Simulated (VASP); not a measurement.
## LiH12ClO6: single point with PBE+D3(BJ)

The system is LiH12ClO6.

```xyz
20
Lattice="5.8636 0.0000 0.0000 0.0000 5.8636 0.0000 0.0000 0.0000 5.8636" Properties=species:S:1:pos:R:3 pbc="T T T"
O     1.7311    1.0271    5.1822
O     3.8687    4.0015    2.5288
O     2.8103    0.9572    2.1812
O     4.7681    1.5958    3.7235
O     4.8458    5.1968    4.8501
O     1.3123    3.0985    3.5790
H     2.3529    0.2941    5.0987
H     1.7479    1.5780    4.3195
H     3.0635    3.5736    2.8920
H     4.3691    4.3530    3.3094
H     2.7841    0.0989    1.6909
H     2.4798    1.5927    1.4324
H     4.2870    1.5344    2.8640
H     5.6381    2.0393    3.6994
H     4.5949    5.9601    4.3202
H     5.7013    5.5892    5.1530
H     1.1894    3.4498    4.5049
H     1.0281    3.7129    2.8223
Li    4.6902    4.4810    1.0304
Cl    1.0500    4.4777    1.0211
```

| Item | Value |
| --- | --- |
| Program | VASP 6.6.1 |
| Task | single point |
| Functional | PBE |
| Dispersion | D3(BJ) |
| Potentials or basis | VASP PAW PBE potentials, release 64 (O, H, Li_sv, Cl) |
| Cutoff | 650 eV |
| k mesh | 1 × 1 × 1 |
| Occupations | fermi-dirac, width 0.02 eV |
| Spin | no spin polarisation |
| Dipole correction | no |
| Further INCAR settings | ALGO = Normal; EDIFF = 1e-06; NBANDS = 45 |

* Pressure: 0.5 GPa
* Largest force: 2.790 eV/Å
* Dispersion energy per atom: -0.050 eV

Forces in eV/Å, atoms in the order of the input:
```
O   -0.559  1.158 -0.920
O    0.129  0.348  0.401
O   -0.448  1.114 -2.518
O   -0.145 -0.247  0.436
O    0.537 -1.375  1.416
O    0.022  0.042  0.738
H    0.172 -0.079 -0.296
H    0.353 -1.214  1.257
H    0.002  0.030  0.054
H   -0.178 -0.390  0.092
H   -0.348  0.274  0.576
H    0.482 -1.364  1.563
H    0.160  0.209  0.064
H   -0.054  0.035 -0.603
H   -0.671  1.878 -0.860
H    0.273 -0.483  0.045
H   -0.039  0.304 -1.034
H    0.134 -0.186  0.707
Li   0.053  0.074 -0.966
Cl   0.126 -0.128 -0.152
```

Stress tensor (GPa, compression positive):
```
 0.79 -1.28  0.61
-1.28  2.29 -0.69
 0.61 -0.69 -1.62
```

Levels at points of the mesh, in eV from the Fermi level:
```tsv
k point	band 27	band 28	band 29	band 30	band 31	band 32
(0.00, 0.00, 0.00)	-0.87	-0.70	-0.58	3.97	6.93	7.73
```

It took 46 s on 1 thread of Intel(R) Xeon(R) Processor (Emerald Rapids) (shared host), peak memory 0.34 GiB.

Caveat: the k points lie up to 1.07 Å⁻¹ apart, too coarse for converged energies, forces and pressures.
